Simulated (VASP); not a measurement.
Input of a VASP 6.6.1 run:

File INCAR:

```
ALGO = Normal
EDIFF = 1E-7
EDIFFG = -0.04
ENCUT = 600
GGA = PE
GGA_COMPAT = False
IBRION = 2
ISIF = 3
ISMEAR = 0
IVDW = 12
LASPH = True
LCHARG = False
LREAL = False
LWAVE = False
NELM = 120
NELMIN = 4
NSW = 90
PREC = Accurate
SIGMA = 0.1
```

Contents of KPOINTS:

```
k-points
0
Gamma
  4 4 4
```

Contents of POSCAR:

```
PC2
1.0
    0.0000000000      3.5586015800      3.5586015800
    3.5586015800      0.0000000000      3.5586015800
    3.5586015800      3.5586015800      0.0000000000
P C
2 4
Direct
    0.0000000000      0.0000000000      0.0000000000
    0.2500000000      0.2500000000      0.2500000000
    0.6250000000      0.6250000000      0.6250000000
    0.1250000000      0.6250000000      0.6250000000
    0.6250000000      0.6250000000      0.1250000000
    0.6250000000      0.1250000000      0.6250000000
```

Potentials or basis: VASP PAW PBE potentials, release 64 (P, C).

Command:

```console
$ cat potpaw_PBE.64/P/POTCAR potpaw_PBE.64/C/POTCAR > POTCAR
$ mpirun -np 1 vasp_std > vasp.out
```

Question: What does it give for the dispersion energy per atom?

Answer: -0.283 eV.

Question: What does it give for the relaxed volume?

Answer: 8.66 Å³/atom.

Final structure:
```yaml
crystal:
  lattice:
    - [0.00000, 2.96146, 2.96146]
    - [2.96146, 0.00000, 2.96146]
    - [2.96146, 2.96146, 0.00000]
  atoms:
    - { symbol: P, position: [0.00000, 0.00000, 0.00000] }
    - { symbol: P, position: [0.25000, 0.25000, 0.25000] }
    - { symbol: C, position: [0.62500, 0.62500, 0.62500] }
    - { symbol: C, position: [0.12500, 0.62500, 0.62500] }
    - { symbol: C, position: [0.62500, 0.62500, 0.12500] }
    - { symbol: C, position: [0.62500, 0.12500, 0.62500] }
```

Caveat: the k points lie up to 0.46 Å⁻¹ apart in the final cell, too coarse for converged energies and pressures of a metal; the volume moved by over 15 % at a fixed basis, so the end points are rough.

Cost: the PBE+D3(BJ) cell relaxation behind this (6 atoms in its input) took 83 s on one MPI rank of Intel Xeon (Emerald Rapids). The host was shared, so the time is rough.
